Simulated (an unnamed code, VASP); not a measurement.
## One calculation of HfSiO4, two programs

Contents of INCAR:

```
SYSTEM = HfSiO4
  ALGO = Normal
  EDIFF = 1E-7
  EDIFFG = -0.01
  ENCUT = 600
  GGA = PE
  GGA_COMPAT = .False.
  IBRION = 2
  ISIF = 3
  ISMEAR = 0
  LASPH = .True.
  LCHARG = .False.
  LREAL = .False.
  LWAVE = .False.
  NELM = 120
  NELMIN = 4
  NSW = 100
  PREC = Accurate
  SIGMA = 0.1
```

File KPOINTS:

```
k-points
0
Gamma
  12 12 8
  0 0 0
```

File POSCAR:

```
HfSiO4
1.0
    3.4368450437      0.0000000000      0.0000000000
    0.0000000000      3.4368450437      0.0000000000
    0.0000000000      0.0000000000      4.9183295996
Hf Si O
1 1 4
Direct
    0.0000000000      0.0000000000      0.0000000000
    0.5000000000      0.5000000000      0.5000000000
    0.5000000000      0.0000000000      0.2677081219
    0.0000000000      0.5000000000      0.7322918781
    0.5000000000      0.0000000000      0.7322918781
    0.0000000000      0.5000000000      0.2677081219
```

Input for the unnamed code:

```yaml
crystal:
  lattice:
    - [3.4368450437, 0.0, 0.0]
    - [0.0, 3.4368450437, 0.0]
    - [0.0, 0.0, 4.9183295996]
  atoms:
    - { symbol: Hf, position: [0.0, 0.0, 0.0] }
    - { symbol: Si, position: [0.5, 0.5, 0.5] }
    - { symbol: O, position: [0.5, 0.0, 0.2677081219] }
    - { symbol: O, position: [0.0, 0.5, 0.7322918781] }
    - { symbol: O, position: [0.5, 0.0, 0.7322918781] }
    - { symbol: O, position: [0.0, 0.5, 0.2677081219] }
basis:
  ecutwfc: 420
kpoints:
  mp_grid: { grid: [12, 12, 8] }
hamiltonian:
  xc: pbe
scf:
  occupations: { method: gaussian, width: 0.1 }
output:
  forces: true
  stress: true
  eigenvalues: true
  write_density: true
  write_potential: true
  elf: true
  volumetric_format: npy
relax:
  adjacent_minimum: "off"
  f_tol: 0.01
  max_steps: 80
  cell: { stress_tol: 0.05 }
```

Alike in both runs: task relaxation of cell and atoms; functional PBE; k mesh 12 × 12 × 8; occupations gaussian, width 0.1 eV; no spin polarisation.

|  | VASP | unnamed code |
| --- | --- | --- |
| version | VASP 6.6.1 | unnamed code |
| potentials or method | VASP PAW PBE potentials, release 64 (Hf_pv, Si, O) | scalar-relativistic, plane waves, PAW |
| plane-wave cutoff (eV) | 600 | 420 |
| valence electrons in the cell | 38 | 54 |

|  | VASP | unnamed code | unnamed code less VASP |
| --- | --- | --- | --- |
| gap on the k mesh at the Fermi level, each at its own relaxed structure (eV) | none | none | - |
| relaxed volume (Å³/atom) | 9.60 | 9.68 | +0.083 |
| relaxed length of the cell vector where the two differ most in proportion (Å) | 4.898 | 4.918 | +0.0198 |

A gap of «none» marks a metal or a gap that the smearing closes. VASP's potentials hold 38 valence electrons a cell and the unnamed code's 54, so a difference there can come from the potentials and not from the codes.

Spin-orbit coupling is off throughout.

Cost of the runs:

- unnamed code: 68 s of wall time on 1 thread of an Intel Xeon at 2.7 GHz, started by `dft run input.yaml --threads 1 --pin off --max-ram 2560MiB --backend cpu --events-out ev --progress --plain --runs-dir out`.

Each run was timed once on a shared host, so it is rough. The unnamed code's time covers its whole relaxation, of 4 steps. The unnamed code was a development build.
